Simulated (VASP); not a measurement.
InSb: single point with PBE+D3(BJ)

System: InSb, a slab with vacuum.

```
CELL_PARAMETERS angstrom
4.57900 0.00000 0.00000
-2.28950 3.96553 0.00000
0.00000 0.00000 28.00000
ATOMIC_POSITIONS crystal
In 0.33333 0.66667 0.51482
Sb 0.66667 0.33333 0.48518
```

| Quantity | Value |
| --- | --- |
| Program | VASP 6.6.1 |
| Task | single point |
| Functional | PBE |
| Dispersion | D3(BJ) |
| Potentials or basis | VASP PAW PBE potentials, release 64 (In_d, Sb) |
| Cutoff | 400 eV |
| k mesh | 9 × 9 × 1 |
| Occupations | gaussian, width 0.02 eV |
| Spin | no spin polarisation |

```
Largest force              : 0.027 eV/Å
Band gap on the k mesh     : 0.90 eV
Dispersion energy per atom : -0.146 eV
```

Forces in eV/Å, atoms in the order of the input:
```
In   0.000  0.000 -0.027
Sb   0.000  0.000  0.027
```

Levels at points of the mesh, in eV from the valence-band top:
```
           k point  band 7  band 8  band 9  band 10  band 11  band 12
(0.00, 0.00, 0.00)   -2.53    0.00    0.00     0.90     2.59     4.12
```

It took 3.6 min on 1 thread of Intel Xeon 8481C (shared host), peak memory 0.43 GiB.

Caveat: spin-orbit coupling is left out, which moves the levels of the heavy elements.
